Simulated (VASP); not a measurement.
Write the native input for VASP 6.6.1 that does the following.

```yaml
Task: relaxation of cell and atoms
Functional: RPBE
Dispersion: D4
Potentials_or_basis: VASP PAW PBE potentials, release 64 (Hf_pv, O)
Cutoff: 600 eV
k_mesh: 5 × 5 × 5
Occupations: fermi-dirac, width 0.05 eV
Spin: no spin polarisation
Dipole_correction: no
Further_INCAR_settings: ALGO = Normal; EDIFF = 1e-07; IBRION = 2; EDIFFG = -0.01; NSW = 60; ISIF = 3
```

The structure of HfO2 lies in POSCAR:

```
HfO2
1.0
    5.1180000000      0.0000000000      0.0000000000
    0.0000000000      5.1857000000      0.0000000000
   -0.8586630598      0.0000000000      5.2138671406
Hf O
4 8
Direct
    0.2755000000      0.4603000000      0.7080000000
    0.7245000000      0.9603000000      0.7920000000
    0.7245000000      0.5397000000      0.2920000000
    0.2755000000      0.0397000000      0.2080000000
    0.0742000000      0.1684000000      0.8467000000
    0.9258000000      0.6684000000      0.6533000000
    0.9258000000      0.8316000000      0.1533000000
    0.0742000000      0.3316000000      0.3467000000
    0.4487000000      0.7419000000      0.9801000000
    0.5513000000      0.2419000000      0.5199000000
    0.5513000000      0.2581000000      0.0199000000
    0.4487000000      0.7581000000      0.4801000000
```

One way to write it, as run:

INCAR

```
PREC = Accurate ; ENCUT = 600
EDIFF = 1E-7 ; ISMEAR = -1
SIGMA = 0.05 ; LREAL = F
LASPH = T ; NELM = 120
ALGO = Normal ; ISIF = 3
LWAVE = F ; LCHARG = F
GGA = RP ; IVDW = 13
IBRION = 2 ; NSW = 60
EDIFFG = -0.01 ; GGA_COMPAT = F
NELMIN = 4
```

KPOINTS

```
Automatic mesh
0
Gamma
  5 5 5
```

Potentials or basis: VASP PAW PBE potentials, release 64 (Hf_pv, O).

The run is started by

```console
$ cat potpaw_PBE.64/Hf_pv/POTCAR potpaw_PBE.64/O/POTCAR > POTCAR
$ mpirun -np 1 vasp_std > vasp.out
```

It gave:

- Relaxed volume: 11.48 Å³/atom
- Relaxed cell: a = 5.100 Å, b = 5.191 Å, c = 5.271 Å, α = 90.00°, β = 99.25°, γ = 90.00°
- Space group after relaxing (to 0.1 Å): P2_1/c (No. 14)
- Energy gained by relaxing: 2.7 meV/atom
- Ionic steps: 30
- Pressure after relaxing: 0.0 GPa
- Largest force after relaxing: 0.007 eV/Å
- Band gap on the k mesh: 4.21 eV (least direct gap 4.27 eV)
- Dispersion energy per atom: -0.387 eV

Caveat: the PAW data sets were made with another functional, which shifts forces and pressure a little; spin-orbit coupling is left out, which moves the levels of the heavy elements.

Run time: 64 min on 1 thread of Intel(R) Xeon(R) 6975P-C (Granite Rapids) (shared host), peak memory 0.44 GiB.
